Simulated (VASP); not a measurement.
# Si12N16O (a cell with a defect): single point with PBE

System: Si12N16O (a cell with a defect).

```xyz
29
Lattice="7.6634 0.0000 0.0000 -3.8317 6.6367 0.0000 0.0000 0.0000 5.8523" Properties=species:S:1:pos:R:3 pbc="T T T"
Si   -1.3840    5.5300    2.2073
Si    2.2317    1.5467    0.7287
Si    4.1168    3.9602    0.7748
Si   -0.2102    2.6901    2.1791
Si    1.5759    5.0421    2.1070
Si    5.2161    1.1650    0.7357
Si   -1.2671    5.4808    5.1291
Si    2.2737    1.6513    3.6658
Si    3.9788    4.2676    3.7641
Si   -0.1943    2.7897    5.1090
Si    1.9177    5.2468    4.9432
Si    5.2015    1.2295    3.6676
N    -0.0496    4.4264    2.0890
N     3.8393    2.2313    0.8043
N     4.8585    4.5298    2.2464
N    -1.3763    6.4641    0.7339
N     2.4978    4.6523    0.6802
N     1.3528    1.9192    2.1749
N    -1.0039    2.1720    0.7194
N     5.2692    0.1907    2.2028
N     0.1409    4.4913    5.0845
N     3.8682    2.3263    3.6973
N     5.1111    4.2560    5.2253
N    -1.3529    6.4921    3.6698
N     2.1979    4.2167    3.4698
N     1.3823    1.9907    5.1369
N    -1.0040    2.2213    3.6464
N     5.1292    0.2665    5.1189
O    -0.3413   -0.7886   -1.4573
```

| Quantity | Value |
| --- | --- |
| Program | VASP 6.6.1 |
| Task | single point |
| Functional | PBE |
| Potentials or basis | VASP PAW PBE potentials, release 64 (Si, N, O) |
| Cutoff | 520 eV |
| k mesh | 1 × 1 × 1, shifted |
| Occupations | fermi-dirac, width 0.01 eV |
| Spin | no spin polarisation |

```json
{"Largest force": "0.171 eV/Å"}
```

Forces on the atoms (eV/Å):
```
Si  -0.095 -0.127  0.004
Si  -0.012  0.098 -0.030
Si   0.004 -0.011  0.040
Si  -0.035  0.019  0.030
Si   0.022 -0.091  0.027
Si   0.074  0.091 -0.025
Si  -0.102 -0.108  0.059
Si  -0.033  0.072 -0.025
Si   0.105 -0.038 -0.034
Si  -0.008 -0.003 -0.018
Si   0.004 -0.079  0.050
Si   0.122  0.089 -0.049
N   -0.059  0.020  0.067
N   -0.008 -0.009 -0.042
N    0.084  0.102 -0.037
N    0.039 -0.048 -0.043
N   -0.014 -0.007 -0.001
N    0.032  0.010 -0.026
N   -0.090 -0.097  0.028
N   -0.052  0.057  0.007
N   -0.038 -0.021  0.083
N    0.018 -0.013 -0.090
N    0.120  0.099 -0.072
N    0.019 -0.095 -0.023
N   -0.057  0.048 -0.034
N    0.019 -0.013  0.015
N   -0.050 -0.083  0.051
N   -0.013  0.118  0.050
O    0.003  0.020  0.038
```

Levels at points of the mesh, in eV from the Fermi level:
| k point | band 65 | band 66 | band 67 | band 68 | band 69 | band 70 | band 71 | band 72 |
| --- | --- | --- | --- | --- | --- | --- | --- | --- |
| (0.25, 0.25, 0.25) | -1.29 | -1.11 | -0.93 | -0.35 | 3.85 | 4.19 | 4.26 | 4.57 |

Run time: 10 min on 1 thread of Intel Xeon 8259CL (shared host), peak memory 0.46 GiB.

Caveat: the cell carries a net charge on a neutralising background, which shifts energy and pressure; the cell is charged against a uniform background, so pressure and absolute levels hang on convention.
